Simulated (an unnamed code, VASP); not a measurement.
**CdF2 in VASP and in the unnamed code**

Contents of INCAR:

```
PREC = Accurate
ENCUT = 520
EDIFF = 1E-6
ISMEAR = 0
SIGMA = 0.01
LREAL = False
LASPH = True
NELM = 60
ALGO = Normal
ISIF = 2
LWAVE = False
LCHARG = False
LDIPOL = True
IDIPOL = 3
DIPOL = 0.5 0.5 0.315
GGA = CA
NBANDS = 20
```

Contents of KPOINTS:

```
Automatic mesh
0
Gamma
  12 12 1
```

File POSCAR:

```
CdF2
1.0
    3.2840932981      0.0000000000      0.0000000000
   -1.6420466490      2.8441082246      0.0000000000
    0.0000000000      0.0000000000     28.5868290424
Cd F
1 2
Direct
    0.3333333333      0.6666666667      0.3148303013
    0.6666666667      0.3333333333      0.3580240169
    0.6666666667      0.3333333333      0.2716365856
```

Input for the unnamed code:

```yaml
crystal:
  lattice:
    - [3.2840932981, 0.0, 0.0]
    - [-1.642046649, 2.8441082246, 0.0]
    - [0.0, 0.0, 28.5868290424]
  atoms:
    - { symbol: Cd, position: [0.3333333333, 0.6666666667, 0.3148303013] }
    - { symbol: F, position: [0.6666666667, 0.3333333333, 0.3580240169] }
    - { symbol: F, position: [0.6666666667, 0.3333333333, 0.2716365856] }
  periodic: [true, true, false]
kpoints:
  mp_grid: { grid: [12, 12, 1] }
  band_path:
    path:
      - [0.0, 0.0, 0.0]
      - [0.5, 0.0, 0.0]
      - [0.3333333333, 0.3333333333, 0.0]
      - [0.1875, 0.395833, 0.0]
    npoints: 1
hamiltonian:
  xc: lda
scf:
  occupations: { method: fixed }
  n_extra_bands: 4
output:
  forces: true
  stress: true
  eigenvalues: true
```

Alike in both runs: task single point; functional LDA; k mesh 12 × 12 × 1; no spin polarisation.

|  | VASP | unnamed code |
| --- | --- | --- |
| version | VASP 6.6.1 | unnamed code |
| potentials or method | VASP PAW LDA potentials, release 64 (Cd, F) | plane waves, PAW |
| plane-wave cutoff (eV) | 520 | 420 |
| occupations | gaussian, width 0.01 eV | fixed |
| valence electrons in the cell | 26 | 34 |

```csv
,VASP,unnamed code,unnamed code less VASP
gap on the k mesh at the Fermi level (eV),2.89,2.90,+0.010
rms of the force components (eV/Å),0.091,0.147,+0.0558
```

LDA's correlation is that of Perdew and Zunger in VASP and of Perdew and Wang (1992) in the unnamed code. Atom by atom the forces differ by 0.056 eV/Å (rms over components). VASP's potentials hold 26 valence electrons a cell and the unnamed code's 34, so a difference there can come from the potentials and not from the codes.

Run times:

|  | VASP | unnamed code |
| --- | --- | --- |
| wall time | not given | 5.2 s |
| run on | 1 core | 2 threads |
| processor | virtual AMD Turin | AMD EPYC 7R13 (Zen 3) |
| launch command | `mpirun -np 1 vasp_std > vasp.out` | `dft run input.yaml --threads 2 --pin off --max-ram 18432MiB --backend cpu --events-out ev --progress --plain --runs-dir out` |

Each time is that of a single run on a host shared with other jobs, which can slow it. A time includes anything else that the run computed. The unnamed code was a development build.
